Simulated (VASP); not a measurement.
# NiSb (P6_3/mmc) in VASP: further runs, part 2 of 2

VASP 6.6.1.

### 4 Relaxation of shape and atoms at fixed volume, PBEsol (18.52 Å³/atom)

This run uses another cell than the first one, of 18.52 Å³/atom.

File INCAR:

```
SYSTEM = NiSb
  ALGO = Normal
  EDIFF = 1E-7
  EDIFFG = -0.01
  ENCUT = 600
  GGA = PS
  IBRION = 2
  ISIF = 4
  ISMEAR = 0
  LASPH = .True.
  LCHARG = .False.
  LREAL = .False.
  LWAVE = .False.
  NELM = 60
  NSW = 50
  PREC = Accurate
  SIGMA = 0.1
```

File KPOINTS:

```
k-points
0
Gamma
  12 12 8
  0 0 0
```

File POSCAR:

```
NiSb
1.0
    4.0424159208      0.0000000000      0.0000000000
   -2.0212079604      3.5008348801      0.0000000000
    0.0000000000      0.0000000000      5.2339360370
Ni Sb
2 2
Direct
    0.0000000000      0.0000000000      0.0000000000
    0.0000000000      0.0000000000      0.5000000000
    0.3333333333      0.6666666667      0.2500000000
    0.6666666667      0.3333333333      0.7500000000
```

Potentials or basis: VASP PAW PBE potentials, release 64 (Ni, Sb).

Run with:

```console
cat potpaw_PBE.64/Ni/POTCAR potpaw_PBE.64/Sb/POTCAR > POTCAR
mpirun -np 1 vasp_std > vasp.out
```

OUTCAR:

```text
SYSTEM = NiSb
   EDIFF = 1E-7
   EDIFFG = -0.01
   ENCUT = 600
   GGA = PS
   IBRION = 2
   ISIF = 4
   ISMEAR = 0
   LASPH = .True.
   LREAL = .False.
   NELM = 60
   NSW = 50
   PREC = Accurate

 ion  position               nearest neighbor table
   1  0.000  0.000  0.000-   2 2.62   2 2.62   4 2.68   3 2.68   4 2.68   3 2.68   4 2.68   3 2.68

   2  0.000  0.000  0.500-   1 2.62   1 2.62   4 2.68   3 2.68   4 2.68   3 2.68   4 2.68   3 2.68

   3  0.333  0.667  0.250-   1 2.68   2 2.68   1 2.68   2 2.68   1 2.68   2 2.68   4 3.51   4 3.51
                             4 3.51   4 3.51   4 3.51   4 3.51
   4  0.667  0.333  0.750-   1 2.68   2 2.68   1 2.68   2 2.68   1 2.68   2 2.68   3 3.51   3 3.51
                             3 3.51   3 3.51   3 3.51   3 3.51

  LATTYP: Found a hexagonal cell.
 ALAT       =     4.0424159208
 C/A-ratio  =     1.2947544586

  Lattice vectors:

 A1 = (   4.0424159208,   0.0000000000,   0.0000000000)
 A2 = (  -2.0212079604,   3.5008348801,   0.0000000000)
 A3 = (   0.0000000000,   0.0000000000,   5.2339360370)
[... 224 lines left out ...]
  ext. energy  EPLUGINS =         0.00000000
  ---------------------------------------------------
  free energy    TOTEN  =       -22.46103241 eV

  energy without entropy =      -22.45010502  energy(sigma->0) =      -22.45556872

 E-fermi :   8.7317     XC(G=0): -11.2731

 val. band max:        8.6876010943   @ k =   0.0833   0.0833   0.0000
 cond. band min:       8.7382820043   @ k =   0.0833  -0.0000   0.0000
 fundamental gap:      0.0506809100
 Fermi energy:         8.7317282916

 k-point     1 :       0.0000    0.0000    0.0000
  band No.  band energies     occupation
      1      -3.6162      2.00000
      2       0.4771      2.00000
      3       3.0136      2.00000
      4       5.1856      2.00000
      5       5.1856      2.00000
      6       5.9214      2.00000
[... 505 lines left out ...]
      6       5.7971      2.00000
[... 11 lines left out ...]
     18      11.7643      0.00000
     19      12.6427      0.00000

 [... further k-points ...]
[... 5 lines left out ...]
  --------------------------------------------------------------------------------------
  -------------------------------------------------------------------------------------
  Total       -4.5347182     -4.5347182     -4.5008851      0.0000000      0.0000000      0.0000000
  in kB      -98.0888977    -98.0888977    -97.3570652      0.0000000      0.0000000      0.0000000
  external PRESSURE =     -97.8449535 kB  Pullay stress =       0.0000000 kB

 VOLUME and BASIS-vectors are now :
 -----------------------------------------------------------------------------
  energy-cutoff  :      600.00
  volume of cell :       74.07
      direct lattice vectors                 reciprocal lattice vectors
     4.041356577  0.000000000  0.000000000     0.247441665  0.142860512 -0.000000000
    -2.020678288  3.499917461  0.000000000     0.000000000  0.285721024  0.000000000
     0.000000000  0.000000000  5.236680297     0.000000000  0.000000000  0.190960674

 POSITION                                       TOTAL-FORCE (eV/Angst)
 -----------------------------------------------------------------------------------
      4.04136      0.00000      0.00000         0.000000      0.000000      0.000000
      4.04136      0.00000      2.61834         0.000000      0.000000      0.000000
     -0.00000      2.33328      1.30917         0.000000      0.000000     -0.000000
      2.02068      1.16664      3.92751        -0.000000      0.000000      0.000000
 -----------------------------------------------------------------------------------
    total drift:                                0.000000     -0.000000     -0.000000

  FREE ENERGIE OF THE ION-ELECTRON SYSTEM (eV)
  ---------------------------------------------------
  free  energy   TOTEN  =       -22.4610324138 eV

  energy  without entropy=      -22.4501050195  energy(sigma->0) =      -22.45556872

 reached required accuracy - stopping structural energy minimisation
```

OSZICAR:

```text
N       E                     dE             d eps       ncg     rms          rms(c)
DAV:   1     0.176645340912E+03    0.17665E+03   -0.13749E+04  3610   0.179E+03
[... 16 lines left out ...]
       N       E                     dE             d eps       ncg     rms          rms(c)
DAV:   1    -0.224610906256E+02   -0.84305E-04   -0.19070E-03  3754   0.352E-01    0.544E-02
DAV:   2    -0.224610594681E+02    0.31157E-04   -0.12424E-04  4739   0.197E-01    0.418E-02
DAV:   3    -0.224610482369E+02    0.11231E-04   -0.13204E-04  4010   0.217E-01    0.329E-02
DAV:   4    -0.224610323800E+02    0.15857E-04   -0.33785E-05  4674   0.984E-02    0.313E-03
DAV:   5    -0.224610324337E+02   -0.53676E-07   -0.34302E-06  3779   0.240E-02    0.185E-03
DAV:   6    -0.224610324138E+02    0.19902E-07   -0.10324E-07  1996   0.507E-03
   2 F= -.22461032E+02 E0= -.22455569E+02  d E =-.260507E-04
```

Run time: 2 min. Hardware: 1 thread of Intel Xeon 8481C, shared host; peak memory 0.32 GiB.

What came out:

```
Free energy               : -22.4610 eV
Energy gained by relaxing : 0.0 meV/atom
Ionic steps               : 2
Pressure after relaxing   : -9.8 GPa
Band gap on the k mesh    : zero (bands 15 and 16 overlap by 3.00 eV)
```

Final structure:
```
CELL_PARAMETERS angstrom
4.04136 0.00000 0.00000
-2.02068 3.49992 0.00000
0.00000 0.00000 5.23668
ATOMIC_POSITIONS crystal
Ni 0.00000 0.00000 0.00000
Ni 0.00000 0.00000 0.50000
Sb 0.33333 0.66667 0.25000
Sb 0.66667 0.33333 0.75000
```

Levels at points of the mesh, in eV from the Fermi level:
```tsv
k point	band 13	band 14	band 15	band 16	band 17	band 18
(0.00, 0.00, 0.00)	0.03	0.55	0.55	2.28	2.28	3.00
(0.50, 0.00, 0.00)	-1.39	-1.18	-1.12	-0.45	1.10	3.38
(0.00, 0.00, 0.50)	0.07	0.07	1.91	1.91	1.91	1.91
(0.50, 0.00, 0.50)	-1.56	-1.56	0.24	0.24	1.48	1.48
```

Caveat: the PAW data sets were made with another functional, which shifts forces and pressure a little; spin-orbit coupling is left out, which moves the levels of the heavy elements. Spin polarisation is off, so any magnetic state and its effect on volume and gap are missing.

### 5 Summary

| cell | gap on the mesh (eV) | pressure (GPa) |
| --- | --- | --- |
| relaxed from a = 3.955, b = 3.955, c = 5.120 Å, angles 90.0, 90.0, 120.0°, 4 atoms | none | -3.5 |
| relaxed from a = 3.993, b = 3.993, c = 5.170 Å, angles 90.0, 90.0, 120.0°, 4 atoms | none | -6.5 |
| relaxed from a = 4.042, b = 4.042, c = 5.234 Å, angles 90.0, 90.0, 120.0°, 4 atoms | none | -9.8 |

Alike in all rows: task relaxation of shape and atoms at fixed volume; level PBEsol; potentials or basis VASP PAW PBE potentials, release 64 (Ni, Sb); no spin polarisation; k mesh 12 × 12 × 8; cutoff (eV) 600; smearing gaussian 0.1 eV.

Caveats: the PAW data sets were made with another functional, which shifts forces and pressure a little; spin-orbit coupling is left out, which moves the levels of the heavy elements.

Total energies depend on the potentials used, so only differences within one code and one set of settings carry meaning.

The gap in the log of VASP goes by the Fermi energy; the results here count the filled bands.